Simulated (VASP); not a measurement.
# MgO: single point with PBEsol

The system is MgO.

```xyz
8
Lattice="4.2142 0.0000 0.0000 0.0000 -4.2142 0.0000 0.0000 0.0000 -4.2142" Properties=species:S:1:pos:R:3 pbc="T T T"
Mg   -0.3712    0.3712    0.0000
Mg    2.1071   -2.1071    0.0000
Mg    2.1071    0.0000   -2.1071
Mg    0.0000   -2.1071   -2.1071
O     2.1071    0.0000    0.0000
O     0.0000   -2.1071    0.0000
O     0.0000    0.0000   -2.1071
O     2.1071   -2.1071   -2.1071
```

This cell differs from its parent crystal: atom 1 (Mg) moved +0.525 Å towards its neighbour atom 2 (Mg) at 2.980 Å.

```json
{
  "Program": "VASP 6.6.1",
  "Task": "single point",
  "Functional": "PBEsol",
  "Potentials or basis": "VASP PAW PBE potentials, release 64 (Mg, O)",
  "Cutoff": "520 eV",
  "k mesh": "6 × 6 × 6",
  "Occupations": "gaussian, width 0.05 eV",
  "Spin": "no spin polarisation",
  "Dipole correction": "no",
  "Further INCAR settings": "ALGO = Normal; EDIFF = 1e-06; NBANDS = 26"
}
```

```yaml
Pressure: 8.0 GPa
Largest_force: 6.671 eV/Å
Band_gap_on_the_k_mesh: 4.57 eV
```

Forces on the atoms (eV/Å):
```
Mg   4.717 -4.717  0.000
Mg  -1.310  1.310  0.000
Mg  -0.892 -0.327  0.000
Mg   0.327  0.892  0.000
O   -2.339  0.062  0.000
O   -0.062  2.339  0.000
O   -0.576  0.576  0.000
O    0.136 -0.136  0.000
```

Stress tensor (GPa, compression positive):
```
11.89  2.12  0.00
 2.12 11.89  0.00
 0.00  0.00  0.27
```

Levels at points of the mesh, in eV from the valence-band top:
```
           k point  band 13  band 14  band 15  band 16  band 17  band 18  band 19  band 20
(0.00, 0.00, 0.00)    -1.26    -0.07    -0.01     0.00     4.57     8.72     8.80     9.16
(0.50, 0.00, 0.00)    -0.87    -0.86    -0.64    -0.62     7.63     8.07    10.25    10.89
(0.00, 0.00, 0.50)    -0.92    -0.72    -0.70    -0.67     7.92     7.96    10.40    10.57
(0.50, 0.50, 0.00)    -0.92    -0.64    -0.60    -0.45     8.77     9.30     9.40     9.71
(0.00, 0.50, 0.50)    -0.80    -0.76    -0.64    -0.39     9.04     9.05     9.50     9.58
(0.50, 0.50, 0.50)    -0.60    -0.56    -0.45    -0.36     7.48     7.70     7.80     7.92
```

Wall time 99 s on 1 thread of Intel(R) Xeon(R) Platinum 8375C CPU @ 2.90GHz (Ice Lake) (shared host), peak memory 0.22 GiB.

Caveat: the cell differs from its parent crystal (atom 1 (Mg) moved +0.525 Å towards its neighbour atom 2 (Mg) at 2.980 Å); the stress differs along the axes, from 0 to 12 GPa; the PAW data sets were made with another functional, which shifts forces and pressure a little.
